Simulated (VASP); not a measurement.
# As in VASP: single point with PBE+D3(BJ)

Aim: the single point of As with PBE+D3(BJ).

All numbers are computed with VASP 6.6.1; they aren't measurements. Logs are shortened: lines on timing, memory, paths and dates and some standing lists are left out, and cuts for length are marked.

### Step 1. The cell of the first run

The cell holds a slab with vacuum, 4 atoms: a = 3.571 Å, b = 3.571 Å, c = 20.295 Å, α = 90.00°, β = 90.00°, γ = 120.00°.

### Step 2. Single point, PBE+D3(BJ) (layers slid over each other)

INCAR reads:

```
ALGO = Normal
DIPOL = 0.5 0.5 0.382
EDIFF = 1E-6
ENCUT = 400
GGA = PE
GGA_COMPAT = F
IDIPOL = 3
ISIF = 2
ISMEAR = 0
IVDW = 12
LASPH = T
LCHARG = F
LDIPOL = T
LREAL = F
LWAVE = F
NBANDS = 38
NELM = 120
NELMDL = -8
PREC = Accurate
SIGMA = 0.05
```

KPOINTS reads:

```
k-points
0
Gamma
  9 9 1
```

POSCAR reads:

```
As
1.0
    3.5713380906      0.0000000000      0.0000000000
   -1.7856690453      3.0928695120      0.0000000000
    0.0000000000      0.0000000000     20.2952802043
As
4
Direct
    0.3333333333      0.6666666667      0.2905917062
    0.6666666667      0.3333333333      0.2217264287
    1.0000000000      0.3333333333      0.5427508314
    0.6666666667      0.6666666667      0.4738855539
```

Potentials or basis: VASP PAW PBE potentials, release 64 (As_d).

The run is started by

```console
> cat potpaw_PBE.64/As_d/POTCAR > POTCAR
> mpirun -np 1 vasp_std > vasp.out
```

OUTCAR:

```text
EDIFF = 1E-6
   ENCUT = 400
   GGA = PE
   ISIF = 2
   ISMEAR = 0
   IVDW = 12
   LASPH = T
   LREAL = F
   NELM = 120
   NELMDL = -8
   PREC = Accurate
 IVDW          = 12

 ion  position               nearest neighbor table
   1  0.333  0.667  0.291-   2 2.49   2 2.49   2 2.49
   2  0.667  0.333  0.222-   1 2.49   1 2.49   1 2.49
   3  0.000  0.333  0.543-   4 2.49   4 2.49   4 2.49
   4  0.667  0.667  0.474-   3 2.49   3 2.49   3 2.49

  LATTYP: Found a hexagonal cell.
 ALAT       =     3.5713380906
 C/A-ratio  =     5.6828224294

  Lattice vectors:

 A1 = (   3.5713380906,   0.0000000000,   0.0000000000)
 A2 = (  -1.7856690453,   3.0928695120,   0.0000000000)
 A3 = (   0.0000000000,   0.0000000000,  20.2952802043)

Analysis of symmetry for initial positions (statically):
=====================================================================
 Subroutine PRICEL returns:
 Original cell was already a primitive cell.

 Routine SETGRP: Setting up the symmetry group for a
 hexagonal supercell.

 Subroutine GETGRP returns: Found  2 space group operations
 (whereof  1 operations were pure point group operations)
 out of a pool of 24 trial point group operations.

The static configuration has the point symmetry C_1 .
 The point group associated with its full space group is C_2 .

Analysis of symmetry for dynamics (positions and initial velocities):
=====================================================================
 Subroutine PRICEL returns:
 Original cell was already a primitive cell.

 Routine SETGRP: Setting up the symmetry group for a
 hexagonal supercell.

 Subroutine GETGRP returns: Found  2 space group operations
 (whereof  1 operations were pure point group operations)
 out of a pool of 24 trial point group operations.

The dynamic configuration has the point symmetry C_1 .
 The point group associated with its full space group is C_2 .

 Subroutine INISYM returns: Found  2 space group operations
 (whereof  1 operations are pure point group operations),
 and found     1 'primitive' translations

----------------------------------------------------------------------------------------

                                     Primitive cell

  volume of cell :     224.1752

  direct lattice vectors                    reciprocal lattice vectors
     3.571338091  0.000000000  0.000000000     0.280007094  0.161662171  0.000000000
    -1.785669045  3.092869512  0.000000000     0.000000000  0.323324342  0.000000000
     0.000000000  0.000000000 20.295280204     0.000000000  0.000000000  0.049272540

  length of vectors
     3.571338091  3.571338091 20.295280204     0.323324342  0.323324342  0.049272540

  position of ions in fractional coordinates (direct lattice)
     0.333333333  0.666666667  0.290591706
     0.666666667  0.333333333  0.221726429
     0.000000000  0.333333333  0.542750831
     0.666666667  0.666666667  0.473885554

  ion indices of the primitive-cell ions
   primitive index   ion index
                 1           1
                 2           2
                 3           3
                 4           4

----------------------------------------------------------------------------------------

 KPOINTS: k-points

Automatic generation of k-mesh.
 Grid dimensions read from file:
 generate k-points for:    9    9    1

 Generating k-lattice:

  Cartesian coordinates                     Fractional coordinates (reciprocal lattice)
     0.031111899  0.017962463  0.000000000     0.111111111  0.000000000  0.000000000
     0.000000000  0.035924927  0.000000000     0.000000000  0.111111111  0.000000000
     0.000000000  0.000000000  0.049272540     0.000000000  0.000000000  1.000000000

  Length of vectors
     0.035924927  0.035924927  0.049272540

  Shift w.r.t. Gamma in fractional coordinates (k-lattice)
     0.000000000  0.000000000  0.000000000

 Subroutine IBZKPT returns following result:
 ===========================================

 Found     25 irreducible k-points:

 Following reciprocal coordinates:
            Coordinates               Weight
  0.000000  0.000000  0.000000      1.000000
  0.111111  0.000000  0.000000      4.000000
  0.000000  0.111111  0.000000      2.000000
  0.222222  0.000000  0.000000      4.000000
  0.000000  0.222222  0.000000      2.000000
  0.333333  0.000000  0.000000      4.000000
[... 16 lines left out ...]
 -0.222222 -0.444444  0.000000      4.000000
  0.444444  0.333333  0.000000      4.000000
   k-points           NKPTS =     25   k-points in BZ     NKDIM =     25   number of bands    NBANDS=     38
   number of dos      NEDOS =    301   number of ions     NIONS =      4
   total plane-waves  NPLWV =  80640
   dimension x,y,z NGX =    24 NGY =   24 NGZ =  140
   dimension x,y,z NGXF=    48 NGYF=   48 NGZF=  280
   ions per type =               4
   NGX,Y,Z   is equivalent  to a cutoff of  11.17, 11.17, 11.47 a.u.
   NGXF,Y,Z  is equivalent  to a cutoff of  22.34, 22.34, 22.94 a.u.
 SYSTEM =  unknown system
   PREC   = accura    normal or accurate (medium, high low for compatibility)
   ISTART =      0    job   : 0-new  1-cont  2-samecut
   ICHARG =      2    charge: 1-file 2-atom 10-const
   ISPIN  =      1    spin polarized calculation?
   LNONCOLLINEAR =      F non collinear calculations
   LSORBIT =      F    spin-orbit coupling
   LASPH  =      T    aspherical Exc in radial PAW
   ENCUT  =  400.0 eV  29.40 Ry    5.42 a.u.   5.82  5.82 33.10*2*pi/ulx,y,z
   NELM   =    120;   NELMIN=  2; NELMDL= -8     # of ELM steps
   EDIFF  = 0.1E-05   stopping-criterion for ELM
   LREAL  =      F    real-space projection
   EDIFFG = 0.1E-04   stopping-criterion for IOM
   NSW    =      0    number of steps for IOM
   IBRION =     -1    ionic relax: 0-MD 1-quasi-New 2-CG
   NFREE  =      0    steps in history (QN), initial steepest desc. (CG)
   ISIF   =      2    stress and relaxation
   ISYM   =      2    0-nonsym 1-usesym 2-fastsym
   POTIM  = 0.5000    time-step for ionic-motion
   TEBEG  =    0.0;   TEEND  =   0.0 temperature during run
   PSTRESS=    0.0 pullay stress
   NELECT =      60.0000    total number of electrons
   NUPDOWN=      -1.0000    fix difference up-down
   EMIN   =  10.00;   EMAX   =-10.00  energy-range for DOS
   EFERMI =   0.00;   METHOD = LEGACY
   ISMEAR =     0;   SIGMA  =   0.05  broadening in eV -4-tet -1-fermi 0-gaus
   EFERMI_NEDOS =   21; number of points for ismear=-14 and -15
   IALGO  =     38    algorithm
   IMIX   =      4    mixing-type and parameters
     AMIX     =   0.40;   BMIX     =  1.00
     AMIX_MAG =   1.60;   BMIX_MAG =  1.00
  volume/ion in A,a.u.               =      56.04       378.20
  Fermi-wavevector in a.u.,A,eV,Ry     =   1.055025  1.993708 15.144339  1.113078
  Thomas-Fermi vector in A             =   2.190207
   LORBIT       =      0    0 simple, 1 ext, 2 COOP (PROOUT), +10 PAW based schemes
   GGA     = PE    functional components
   LHFCALC =     F    Hartree Fock is set to
   AEXX    =    0.0000 exact exchange contribution
   IVDW    =    12    specifies the selected vdW correction
   LEPSILON=     F    determine dielectric tensor
   LRPA    =     F    only Hartree local field effects (RPA)
 non-spin polarized calculation
 Gauss-broadening in eV      SIGMA  =   0.05
  energy-cutoff  :      400.00
  volume of cell :      224.18
 maximum number of plane-waves:      4093
   NGX = 11   NGY = 11   NGZ = 67

 dipolmoment           0.000000      0.000000      0.000000 electrons x Angstroem

 number of electron      59.9999999 magnetization

 dipolmoment           0.000000      0.000000     -0.000005 electrons x Angstroem

 Free energy of the ion-electron system (eV)
  ---------------------------------------------------
  ext. energy  EPLUGINS =         0.00000000
  ---------------------------------------------------
  free energy    TOTEN  =       -18.69020460 eV

  energy without entropy =      -18.69020460  energy(sigma->0) =      -18.69020460

 E-fermi :  -1.8897     XC(G=0):  -4.9889

 val. band max:       -2.1447072991   @ k =   0.0000   0.0000   0.0000
 cond. band min:      -0.8735561341   @ k =   0.0000   0.3333   0.0000
 fundamental gap:      1.2711511650
 Fermi energy:        -1.8897182245

 k-point     1 :       0.0000    0.0000    0.0000
  band No.  band energies     occupation
      1     -37.3566      2.00000
      2     -37.3566      2.00000
      3     -37.3564      2.00000
      4     -37.3563      2.00000
      5     -37.3159      2.00000
      6     -37.3159      2.00000
[... 30 lines left out ...]
     37       2.6178      0.00000
     38       2.9106      0.00000

 k-point     2 :       0.1111    0.0000    0.0000
  band No.  band energies     occupation
      1     -37.3562      2.00000
      2     -37.3561      2.00000
      3     -37.3528      2.00000
      4     -37.3528      2.00000
      5     -37.3150      2.00000
      6     -37.3147      2.00000
[... 30 lines left out ...]
     37       2.8461      0.00000
     38       3.1276      0.00000

 k-point     3 :       0.0000    0.1111    0.0000
  band No.  band energies     occupation
      1     -37.3560      2.00000
      2     -37.3559      2.00000
      3     -37.3530      2.00000
      4     -37.3529      2.00000
      5     -37.3148      2.00000
      6     -37.3147      2.00000
[... 30 lines left out ...]
     37       2.8456      0.00000
     38       3.1265      0.00000

 k-point     4 :       0.2222    0.0000    0.0000
  band No.  band energies     occupation
      1     -37.3551      2.00000
      2     -37.3550      2.00000
      3     -37.3430      2.00000
      4     -37.3429      2.00000
      5     -37.3121      2.00000
      6     -37.3118      2.00000
[... 30 lines left out ...]
     37       3.3634      0.00000
     38       3.6898      0.00000
[... 703 lines left out ...]
      4     -37.3117      2.00000
      5     -37.2954      2.00000
      6     -37.2953      2.00000
[... 30 lines left out ...]
     37       5.1491      0.00000
     38       5.4272      0.00000

 k-point    23 :      -0.2222   -0.4444    0.0000
  band No.  band energies     occupation
      1     -37.3538      2.00000
      2     -37.3538      2.00000
      3     -37.3117      2.00000
      4     -37.3116      2.00000
      5     -37.2955      2.00000
      6     -37.2953      2.00000
[... 30 lines left out ...]
     37       5.0884      0.00000
     38       5.3840      0.00000

 k-point    24 :       0.4444    0.3333    0.0000
  band No.  band energies     occupation
      1     -37.3539      2.00000
      2     -37.3539      2.00000
      3     -37.3117      2.00000
      4     -37.3116      2.00000
      5     -37.2956      2.00000
      6     -37.2954      2.00000
[... 30 lines left out ...]
     37       5.1435      0.00000
     38       5.5079      0.00000

 [... further k-points ...]

------------------------ aborting loop because EDIFF is reached ----------------------------------------

 vacuum level on the upper side and lower side of the slab       (xc-potential included)        -0.137        -0.136

 Edisp (eV)   -1.03049

 E8    (eV) :    -0.4490

  FORCE on cell =-STRESS in cart. coord.  units (eV):
  Direction    XX          YY          ZZ          XY          YZ          ZX
  --------------------------------------------------------------------------------------
  -------------------------------------------------------------------------------------
  Total      -0.04668    -0.15569    -0.36705     0.00000     0.00000     0.16021
  in kB      -0.33360    -1.11273    -2.62332     0.00000     0.00000     1.14502
  external pressure =       -1.36 kB  Pullay stress =        0.00 kB

 VOLUME and BASIS-vectors are now :
 -----------------------------------------------------------------------------
  energy-cutoff  :      400.00
  volume of cell :      224.18
      direct lattice vectors                 reciprocal lattice vectors
     3.571338091  0.000000000  0.000000000     0.280007094  0.161662171  0.000000000
    -1.785669045  3.092869512  0.000000000     0.000000000  0.323324342  0.000000000
     0.000000000  0.000000000 20.295280204     0.000000000  0.000000000  0.049272540

 POSITION                                       TOTAL-FORCE (eV/Angst)
 -----------------------------------------------------------------------------------
     -0.00000      2.06191      5.89764        -0.023649      0.001472      0.075128
      1.78567      1.03096      4.50000        -0.011097     -0.001472     -0.006416
     -0.59522      1.03096     11.01528         0.011097     -0.001472      0.006416
      1.19045      2.06191      9.61764         0.023649      0.001472     -0.075128
 -----------------------------------------------------------------------------------
    total drift:                               -0.000001      0.000005     -0.000373

  FREE ENERGIE OF THE ION-ELECTRON SYSTEM (eV)
  ---------------------------------------------------
  free  energy   TOTEN  =       -19.7206910270 eV

  energy  without entropy=      -19.7206910270  energy(sigma->0) =      -19.72069103

 vacuum level on the upper side and lower side of the slab         3.028         3.032
```

Run time: 90 s. Hardware: 1 thread of Intel Xeon 6975P-C (Granite Rapids), shared host; peak memory 0.32 GiB.

Results:

- Free energy: -19.7207 eV
- Largest force: 0.079 eV/Å
- Band gap on the k mesh: 1.27 eV (least direct gap 1.77 eV)
- Dispersion energy per atom: -0.258 eV

Forces in eV/Å, atoms in the order of the input:
```
As  -0.024  0.001  0.075
As  -0.011 -0.001 -0.006
As   0.011 -0.001  0.006
As   0.024  0.001 -0.075
```

Levels at points of the mesh, in eV from the valence-band top:
```tsv
k point	band 26	band 27	band 28	band 29	band 30	band 31	band 32	band 33	band 34	band 35
(0.00, 0.00, 0.00)	-0.14	-0.02	-0.02	0.00	0.00	1.91	2.35	3.48	3.48	3.52
```

Caveat: the cell differs from its parent crystal (layers slid over each other).
